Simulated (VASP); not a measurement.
Here is a VASP 6.6.1 calculation.

Contents of INCAR:

```
SYSTEM = Al4C
PREC     = Accurate       ! precision mode
ENCUT    = 520            ! plane-wave cutoff, eV
EDIFF    = 1E-6           ! SCF threshold, eV
ISMEAR   = 0              ! smearing method
SIGMA    = 0.1            ! smearing width, eV
LREAL    = .FALSE.        ! projectors in reciprocal space
LASPH    = .TRUE.         ! aspherical terms in the spheres
NELM     = 120            ! most SCF steps
ALGO     = Normal         ! electronic algorithm
ISIF     = 2              ! what is computed and relaxed
LWAVE    = .FALSE.        ! write WAVECAR
LCHARG   = .FALSE.        ! write CHGCAR
LDIPOL   = .TRUE.       
IDIPOL   = 3            
DIPOL    = 0.5 0.5 0.346
GGA      = PE             ! functional
NBANDS   = 16             ! bands
GGA_COMPAT= .FALSE.      
NELMDL   = -8
```

Contents of KPOINTS:

```
Automatic mesh
0
G
  9 7 1
  0 0 0
```

Contents of POSCAR:

```
Al4C
1.0
    2.8567582919      0.0000000000      0.0000000000
    0.0000000000      4.0400663209      0.0000000000
    0.0000000000      0.0000000000     19.7432786534
Al C
4 1
Direct
    0.5000000000      0.5000000000      0.2026005949
    0.0000000000      0.0000000000      0.2749482111
    0.5000000000      0.5000000000      0.3495466412
    0.0000000000      0.0000000000      0.4175232897
    0.3333333333      0.2000000000      0.4861188703
```

Potentials or basis: VASP PAW PBE potentials, release 64 (Al, C).

Launch:

```console
$ cat potpaw_PBE.64/Al/POTCAR potpaw_PBE.64/C/POTCAR > POTCAR
$ mpirun -np 1 vasp_std > vasp.out
```

(1) What does it give for the band gap on the k mesh?

(2) Estimate the largest force.

Results:

(1) zero (band 8 reaches -0.66 eV, above the bottom of band 9 at -1.82 eV).

(2) 2.384 eV/Å.

The PBE single point behind this (5 atoms in its input) took 1.9 min on one MPI rank of Intel Xeon 6975P-C (Granite Rapids). The host was shared with other jobs, which can slow a run.
